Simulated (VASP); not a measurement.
# Mo (Im-3m) in VASP: notebook

The runs below take Mo through relaxation of cell and atoms, with r2SCAN.

Program: VASP 6.6.1. These are calculated values, not measurements. Logs are shortened: lines on timing, memory, paths and dates and some standing lists are left out, and cuts for length are marked.

**1. The cell of the first run**

The structure is cubic, space group Im-3m (No. 229). The conventional cell has a = 3.150 Å, b = 3.150 Å, c = 3.150 Å, α = 90.00°, β = 90.00°, γ = 90.00°. Mo (site symmetry m-3m) has 14 Mo at 2.73 to 3.15 Å within 3.6 Å.

**2. Relaxation of cell and atoms, r2SCAN**

POSCAR reads:

```
Mo
1.0
   -1.5749454975      1.5749454975      1.5749454975
    1.5749454975     -1.5749454975      1.5749454975
    1.5749454975      1.5749454975     -1.5749454975
Mo
1
Direct
    0.0000000000      0.0000000000      0.0000000000
```

INCAR.step1 reads:

```
  PREC = Accurate
  ENCUT = 600
  ISMEAR = -1
  SIGMA = 0.15
  LREAL = False
  LASPH = True
  NELM = 100
  GGA = PE
  ALGO = Normal
  EDIFF = 1E-4
  LWAVE = True
  LCHARG = False
```

INCAR.step2 reads:

```
  PREC = Accurate
  ENCUT = 600
  EDIFF = 1E-6
  ISMEAR = -1
  SIGMA = 0.15
  LREAL = False
  LASPH = True
  NELM = 100
  ALGO = Normal
  ISIF = 3
  LWAVE = False
  LCHARG = False
  METAGGA = R2SCAN
  LMIXTAU = True
  IBRION = 2
  NSW = 80
  EDIFFG = -0.001
  ISTART = 1
```

KPOINTS reads:

```
regular mesh
0
Gamma
  16 16 16
```

Potentials or basis: VASP PAW PBE potentials, release 64 (Mo_sv).

On the command line:

```
$ cat potpaw_PBE.64/Mo_sv/POTCAR > POTCAR
$ cp INCAR.step1 INCAR
$ mpirun -np 1 vasp_std > vasp.out
$ cp INCAR.step2 INCAR
$ mpirun -np 1 vasp_std > vasp.out
```

OUTCAR:

```text
PREC = Accurate
   ENCUT = 600
   EDIFF = 1E-6
   ISMEAR = -1
   LREAL = False
   LASPH = True
   NELM = 100
   ISIF = 3
   METAGGA = R2SCAN
   IBRION = 2
   NSW = 80
   EDIFFG = -0.001
   ISTART = 1

 ion  position               nearest neighbor table
   1  0.000  0.000  0.000-

  LATTYP: Found a body centered cubic cell.
 ALAT       =     3.1498909950

  Lattice vectors:

 A1 = (  -1.5749454975,   1.5749454975,   1.5749454975)
 A2 = (   1.5749454975,  -1.5749454975,   1.5749454975)
 A3 = (   1.5749454975,   1.5749454975,  -1.5749454975)

Analysis of symmetry for initial positions (statically):
=====================================================================
 Subroutine PRICEL returns:
 Original cell was already a primitive cell.

 Routine SETGRP: Setting up the symmetry group for a
 body centered cubic supercell.

 Subroutine GETGRP returns: Found 48 space group operations
 (whereof 48 operations were pure point group operations)
 out of a pool of 48 trial point group operations.

The static configuration has the point symmetry O_h .

Analysis of symmetry for dynamics (positions and initial velocities):
=====================================================================
 Subroutine PRICEL returns:
 Original cell was already a primitive cell.

 Routine SETGRP: Setting up the symmetry group for a
 body centered cubic supercell.

 Subroutine GETGRP returns: Found 48 space group operations
 (whereof 48 operations were pure point group operations)
 out of a pool of 48 trial point group operations.

The dynamic configuration has the point symmetry O_h .

 Subroutine INISYM returns: Found 48 space group operations
 (whereof 48 operations are pure point group operations),
 and found     1 'primitive' translations

----------------------------------------------------------------------------------------

                                     Primitive cell

  volume of cell :      15.6263

  direct lattice vectors                    reciprocal lattice vectors
    -1.574945497  1.574945497  1.574945497     0.000000000  0.317471303  0.317471303
     1.574945497 -1.574945497  1.574945497     0.317471303  0.000000000  0.317471303
     1.574945497  1.574945497 -1.574945497     0.317471303  0.317471303  0.000000000

  length of vectors
     2.727885621  2.727885621  2.727885621     0.448972223  0.448972223  0.448972223

  position of ions in fractional coordinates (direct lattice)
     0.000000000  0.000000000  0.000000000

  ion indices of the primitive-cell ions
   primitive index   ion index
                 1           1

----------------------------------------------------------------------------------------

 KPOINTS: regular mesh

Automatic generation of k-mesh.
 Grid dimensions read from file:
 generate k-points for:   16   16   16

 Generating k-lattice:

  Cartesian coordinates                     Fractional coordinates (reciprocal lattice)
     0.000000000  0.019841956  0.019841956     0.062500000  0.000000000  0.000000000
     0.019841956  0.000000000  0.019841956     0.000000000  0.062500000  0.000000000
     0.019841956  0.019841956  0.000000000     0.000000000  0.000000000  0.062500000

  Length of vectors
     0.028060764  0.028060764  0.028060764

  Shift w.r.t. Gamma in fractional coordinates (k-lattice)
     0.000000000  0.000000000  0.000000000

 Subroutine IBZKPT returns following result:
 ===========================================

 Found    145 irreducible k-points:

 Following reciprocal coordinates:
            Coordinates               Weight
  0.000000  0.000000  0.000000      1.000000
  0.062500  0.000000  0.000000     12.000000
  0.125000  0.000000  0.000000     12.000000
  0.187500  0.000000  0.000000     12.000000
  0.250000  0.000000  0.000000     12.000000
  0.312500  0.000000  0.000000     12.000000
[... 16 lines left out ...]
  0.187500  0.187500  0.000000     24.000000
  0.250000  0.187500  0.000000     48.000000
 [... further k-points ...]
   k-points           NKPTS =    145   k-points in BZ     NKDIM =    145   number of bands    NBANDS=     11
   number of dos      NEDOS =    301   number of ions     NIONS =      1
   total plane-waves  NPLWV =  13824
   dimension x,y,z NGX =    24 NGY =   24 NGZ =   24
   dimension x,y,z NGXF=    48 NGYF=   48 NGZF=   48
   ions per type =               1
   NGX,Y,Z   is equivalent  to a cutoff of  14.63, 14.63, 14.63 a.u.
   NGXF,Y,Z  is equivalent  to a cutoff of  29.25, 29.25, 29.25 a.u.
 SYSTEM =  unknown system
   PREC   = accura    normal or accurate (medium, high low for compatibility)
   ISTART =      1    job   : 0-new  1-cont  2-samecut
   ICHARG =      0    charge: 1-file 2-atom 10-const
   ISPIN  =      1    spin polarized calculation?
   LNONCOLLINEAR =      F non collinear calculations
   LSORBIT =      F    spin-orbit coupling
   LASPH  =      T    aspherical Exc in radial PAW
   ENCUT  =  600.0 eV  44.10 Ry    6.64 a.u.   5.45  5.45  5.45*2*pi/ulx,y,z
   NELM   =    100;   NELMIN=  2; NELMDL=  0     # of ELM steps
   EDIFF  = 0.1E-05   stopping-criterion for ELM
   LREAL  =      F    real-space projection
   EDIFFG = -.1E-02   stopping-criterion for IOM
   NSW    =     80    number of steps for IOM
   IBRION =      2    ionic relax: 0-MD 1-quasi-New 2-CG
   NFREE  =      1    steps in history (QN), initial steepest desc. (CG)
   ISIF   =      3    stress and relaxation
   ISYM   =      2    0-nonsym 1-usesym 2-fastsym
   POTIM  = 0.5000    time-step for ionic-motion
   TEBEG  =    0.0;   TEEND  =   0.0 temperature during run
   PSTRESS=    0.0 pullay stress
   NELECT =      14.0000    total number of electrons
   NUPDOWN=      -1.0000    fix difference up-down
   EMIN   =  10.00;   EMAX   =-10.00  energy-range for DOS
   EFERMI =   0.00;   METHOD = LEGACY
   ISMEAR =    -1;   SIGMA  =   0.15  broadening in eV -4-tet -1-fermi 0-gaus
   EFERMI_NEDOS =   21; number of points for ismear=-14 and -15
   IALGO  =     38    algorithm
   IMIX   =      4    mixing-type and parameters
     AMIX     =   0.40;   BMIX     =  1.00
     AMIX_MAG =   1.60;   BMIX_MAG =  1.00
  volume/ion in A,a.u.               =      15.63       105.45
  Fermi-wavevector in a.u.,A,eV,Ry     =   1.578212  2.982388 33.888750  2.490753
  Thomas-Fermi vector in A             =   2.678777
   LORBIT       =      0    0 simple, 1 ext, 2 COOP (PROOUT), +10 PAW based schemes
   METAGGA = R2SCAN    functional components
   LHFCALC =     F    Hartree Fock is set to
   AEXX    =    0.0000 exact exchange contribution
   IVDW    =     0    specifies the selected vdW correction
   LEPSILON=     F    determine dielectric tensor
   LRPA    =     F    only Hartree local field effects (RPA)
 conjugate gradient relaxation of ions
 non-spin polarized calculation
  energy-cutoff  :      600.00
  volume of cell :       15.63
 maximum number of plane-waves:       540
 NGX is ok and might be reduce to    24

--------------------------------------- Ionic step        1  -------------------------------------------

 number of electron      14.0000002 magnetization

 Free energy of the ion-electron system (eV)
  ---------------------------------------------------
  ext. energy  EPLUGINS =         0.00000000
  ---------------------------------------------------
  free energy    TOTEN  =       -26.10061851 eV

  energy without entropy =      -26.05897993  energy(sigma->0) =      -26.07979922

------------------------ aborting loop because EDIFF is reached ----------------------------------------

  FORCE on cell =-STRESS in cart. coord.  units (eV):
  Direction    XX          YY          ZZ          XY          YZ          ZX
  --------------------------------------------------------------------------------------
  -------------------------------------------------------------------------------------
  Total        0.1282589      0.1282589      0.1282589      0.0000000      0.0000000     -0.0000000
  in kB       13.1504815     13.1504815     13.1504815      0.0000000      0.0000000     -0.0000000
  external PRESSURE =      13.1504815 kB  Pullay stress =       0.0000000 kB

 VOLUME and BASIS-vectors are now :
 -----------------------------------------------------------------------------
  energy-cutoff  :      600.00
  volume of cell :       15.63
      direct lattice vectors                 reciprocal lattice vectors
    -1.574945497  1.574945497  1.574945497     0.000000000  0.317471303  0.317471303
     1.574945497 -1.574945497  1.574945497     0.317471303  0.000000000  0.317471303
     1.574945497  1.574945497 -1.574945497     0.317471303  0.317471303  0.000000000
[... 36 lines left out ...]
 POSITION                                       TOTAL-FORCE (eV/Angst)
 -----------------------------------------------------------------------------------
      1.58469      1.58469      1.58469         0.000000     -0.000000      0.000000
 -----------------------------------------------------------------------------------
    total drift:                               -0.000000     -0.000000      0.000000

  FREE ENERGIE OF THE ION-ELECTRON SYSTEM (eV)
  ---------------------------------------------------
  free  energy   TOTEN  =       -26.0984343466 eV

  energy  without entropy=      -26.0561735644  energy(sigma->0) =      -26.07730396

--------------------------------------- Ionic step        3  -------------------------------------------

 number of electron      14.0000002 magnetization

 Free energy of the ion-electron system (eV)
  ---------------------------------------------------
  ext. energy  EPLUGINS =         0.00000000
  ---------------------------------------------------
  free energy    TOTEN  =       -26.10092029 eV

  energy without entropy =      -26.05912216  energy(sigma->0) =      -26.08002122

 E-fermi :  12.4676     XC(G=0): -14.6082

 val. band max:       12.4652006309   @ k =  -0.1875   0.1875   0.0625
 cond. band min:      12.5022897797   @ k =   0.4375   0.1250  -0.0000
 fundamental gap:      0.0370891488
 Fermi energy:        12.4676328016

 k-point     1 :       0.0000    0.0000    0.0000
  band No.  band energies     occupation
      1     -50.7402      2.00000
      2     -23.2233      2.00000
      3     -23.2233      2.00000
      4     -23.2233      2.00000
      5       4.8293      2.00000
      6      11.0658      1.99983
      7      11.0658      1.99983
      8      11.0658      1.99983
      9      14.3855      0.00001
     10      14.3855      0.00001
     11      27.9668      0.00000

 k-point     2 :       0.0625    0.0000    0.0000
  band No.  band energies     occupation
      1     -50.7295      2.00000
      2     -23.2840      2.00000
      3     -23.2419      2.00000
      4     -23.2237      2.00000
      5       5.0105      2.00000
      6      10.9627      1.99991
      7      11.0475      1.99985
      8      11.2344      1.99946
      9      14.2320      0.00002
     10      14.3868      0.00001
     11      28.1008      0.00000
[... 295 lines left out ...]
 k-point    24 :       0.2500    0.1875    0.0000
  band No.  band energies     occupation
      1     -50.4861      2.00000
      2     -24.3889      2.00000
      3     -23.7044      2.00000
      4     -23.3512      2.00000
      5       8.0863      2.00000
      6       9.4343      2.00000
      7      10.5488      1.99999
      8      13.7159      0.00049
      9      15.1384      0.00000
     10      17.2739      0.00000
     11      26.3334      0.00000

 [... further k-points ...]
[... 5 lines left out ...]
  --------------------------------------------------------------------------------------
  -------------------------------------------------------------------------------------
  Total        0.0004696      0.0004696      0.0004696      0.0000000     -0.0000000      0.0000000
  in kB        0.0479145      0.0479145      0.0479145      0.0000000     -0.0000000      0.0000000
  external PRESSURE =       0.0479145 kB  Pullay stress =       0.0000000 kB

 VOLUME and BASIS-vectors are now :
 -----------------------------------------------------------------------------
  energy-cutoff  :      600.00
  volume of cell :       15.70
      direct lattice vectors                 reciprocal lattice vectors
    -1.577457260  1.577457260  1.577457260     0.000000000  0.316965798  0.316965798
     1.577457260 -1.577457260  1.577457260     0.316965798  0.000000000  0.316965798
     1.577457260  1.577457260 -1.577457260     0.316965798  0.316965798  0.000000000

 POSITION                                       TOTAL-FORCE (eV/Angst)
 -----------------------------------------------------------------------------------
      0.00000      0.00000      0.00000         0.000000      0.000000      0.000000
 -----------------------------------------------------------------------------------
    total drift:                                0.000000      0.000000      0.000000

  FREE ENERGIE OF THE ION-ELECTRON SYSTEM (eV)
  ---------------------------------------------------
  free  energy   TOTEN  =       -26.1009202855 eV

  energy  without entropy=      -26.0591221612  energy(sigma->0) =      -26.08002122

 reached required accuracy - stopping structural energy minimisation
```

It took 85 s on 1 thread of Intel Xeon 6975P-C (Granite Rapids), shared host; peak memory 0.18 GiB.

What came out:

| Item | Value |
| --- | --- |
| Free energy | -26.1009 eV |
| Relaxed volume | 15.70 Å³/atom |
| Relaxed cell | a = 2.732 Å, b = 2.732 Å, c = 2.732 Å, α = 109.47°, β = 109.47°, γ = 109.47° |
| Space group after relaxing (to 0.1 Å) | Im-3m (No. 229) |
| Energy gained by relaxing | 0.3 meV/atom |
| Ionic steps | 3 |
| Pressure after relaxing | 0.0 GPa |
| Band gap on the k mesh | zero (bands 7 and 8 overlap by 5.53 eV) |

Step by step:
```tsv
step	energy change (eV)	largest force (eV/Å)	pressure (GPa)	volume (Å³)
1	0.0000	0.0000	1.32	15.63
2	0.0022	0.0000	-3.61	15.92
3	-0.0003	0.0000	0.00	15.70
```

Final structure:
```
Mo
1.0
    -1.57746    1.57746    1.57746
     1.57746   -1.57746    1.57746
     1.57746    1.57746   -1.57746
Mo
1
Cartesian
  0.0000 0.0000 0.0000
```

Caveat: the PAW data sets were made with another functional, which shifts forces and pressure a little.

**3. Relaxation of cell and atoms, r2SCAN**

This run uses another cell than the first one, of 15.89 Å³/atom.

POSCAR reads:

```
Mo
1.0
   -1.5838089700      1.5838089700      1.5838089700
    1.5838089700     -1.5838089700      1.5838089700
    1.5838089700      1.5838089700     -1.5838089700
Mo
1
Direct
    0.0000000000      0.0000000000      0.0000000000
```

INCAR.step1 reads:

```
SYSTEM = Mo
PREC = Accurate ; ENCUT = 600
ISMEAR = 0 ; SIGMA = 0.1
LREAL = .False. ; LASPH = .True.
NELM = 80 ; GGA = PE
ALGO = Normal ; EDIFF = 1E-4
LWAVE = .True. ; LCHARG = .False.
```

INCAR.step2 reads:

```
SYSTEM = Mo
PREC = Accurate ; ENCUT = 600
EDIFF = 1E-6 ; ISMEAR = 0
SIGMA = 0.1 ; LREAL = .False.
LASPH = .True. ; NELM = 80
ALGO = Normal ; ISIF = 3
LWAVE = .False. ; LCHARG = .False.
METAGGA = R2SCAN ; LMIXTAU = .True.
IBRION = 2 ; NSW = 100
EDIFFG = -0.002 ; ISTART = 1
```

KPOINTS reads:

```
regular mesh
0
Gamma
  16 16 16
  0 0 0
```

Potentials or basis: VASP PAW PBE potentials, release 64 (Mo_sv).

On the command line:

```
$ cat potpaw_PBE.64/Mo_sv/POTCAR > POTCAR
$ cp INCAR.step1 INCAR
$ mpirun -np 1 vasp_std > vasp.out
$ cp INCAR.step2 INCAR
$ mpirun -np 1 vasp_std > vasp.out
```

It took 1.7 min on 1 thread of Intel Xeon 6975P-C (Granite Rapids), shared host; peak memory 0.17 GiB.

It converged, with:

```yaml
Free_energy: -26.0828 eV
Relaxed_volume: 15.68 Å³/atom
Relaxed_cell: a = 2.731 Å, b = 2.731 Å, c = 2.731 Å, α = 109.47°, β = 109.47°, γ = 109.47°
Space_group_after_relaxing_to_0.1_Å: Im-3m (No. 229)
Energy_gained_by_relaxing: 2.3 meV/atom
Ionic_steps: 4
Pressure_after_relaxing: 0.0 GPa
Band_gap_on_the_k_mesh: zero (bands 7 and 8 overlap by 5.54 eV)
```

Step by step:
```
step  energy change (eV)  largest force (eV/Å)  pressure (GPa)  volume (Å³)
   1              0.0000                0.0000           -3.46        15.89
   2              0.0167                0.0000           10.99        15.11
   3             -0.0023                0.0000           -0.05        15.69
   4             -0.0023                0.0000            0.01        15.68
```

Final structure:
```cif
data_structure
_symmetry_space_group_name_H-M 'P 1'
_symmetry_Int_Tables_number 1
_cell_length_a 2.7312
_cell_length_b 2.7312
_cell_length_c 2.7312
_cell_angle_alpha 109.471
_cell_angle_beta 109.471
_cell_angle_gamma 109.471
_cell_volume 15.68
loop_
_atom_site_label
_atom_site_type_symbol
_atom_site_fract_x
_atom_site_fract_y
_atom_site_fract_z
_atom_site_occupancy
Mo1 Mo 0.00000 0.00000 0.00000 1
```

Levels at points of the mesh, in eV from the Fermi level:
| k point | band 5 | band 6 | band 7 | band 8 | band 9 | band 10 |
| --- | --- | --- | --- | --- | --- | --- |
| (0.00, 0.00, 0.00) | -7.65 | -1.41 | -1.41 | -1.41 | 1.92 | 1.92 |
| (0.50, 0.00, 0.00) | -5.57 | -3.56 | 1.57 | 1.89 | 2.59 | 4.91 |
| (0.50, 0.50, 0.50) | -5.61 | -5.61 | 4.13 | 4.13 | 4.13 | 9.45 |

Caveat: the PAW data sets were made with another functional, which shifts forces and pressure a little.

The gap in the log of VASP goes by the Fermi energy; the results here count the filled bands.